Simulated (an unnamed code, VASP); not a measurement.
## Zn5S: VASP beside the unnamed code

```
Zn S
1.0
     5.48632    0.00000    0.00000
     0.00000    5.48632    0.00000
     0.00000    0.00000    9.24658
Zn S
5 1
Cartesian
  2.7432 2.7432 6.9060
  2.7432 2.7432 2.3406
  0.0000 2.7432 4.6233
  2.7432 0.0000 4.6233
  2.7432 2.7432 0.0000
  2.7432 2.7432 4.6233
```

Alike in both runs: functional PBE; k mesh 4 × 4 × 4; occupations gaussian, width 0.1 eV; no spin polarisation.

The unnamed code relaxed the structure, and its values are those at the end. VASP's run is a single point on that final structure, the one shown.

|  | VASP | unnamed code |
| --- | --- | --- |
| version | VASP 6.6.1 | unnamed code |
| potentials or method | VASP PAW PBE potentials, release 64 (Zn, S) | scalar-relativistic, plane waves, PAW |
| plane-wave cutoff (eV) | 520 | 420 |
| valence electrons in the cell | 66 | 66 |

The unnamed code gave:

* gap on the k mesh at the Fermi level (eV): none
* pressure (GPa): 0.0
* rms of the force components (eV/Å): 0.009

What did VASP give for the same quantities?

gap on the k mesh at the Fermi level (eV): none; pressure (GPa): 0.0; rms of the force components (eV/Å): 0.007.

A gap of «none» marks a metal or a gap that the smearing closes.

How long it took:

- unnamed code: 5.5 min of wall time on 1 thread of an AMD EPYC (Zen 3), started by `dft run input.yaml --threads 1 --pin off --max-ram 2560MiB --backend cpu --events-out ev --progress --plain --runs-dir out`.

Each time is that of a single run on a shared host, so it is rough. The unnamed code's time covers its whole relaxation, of 18 steps. The unnamed code was a development build. These times show the scale of the cost.
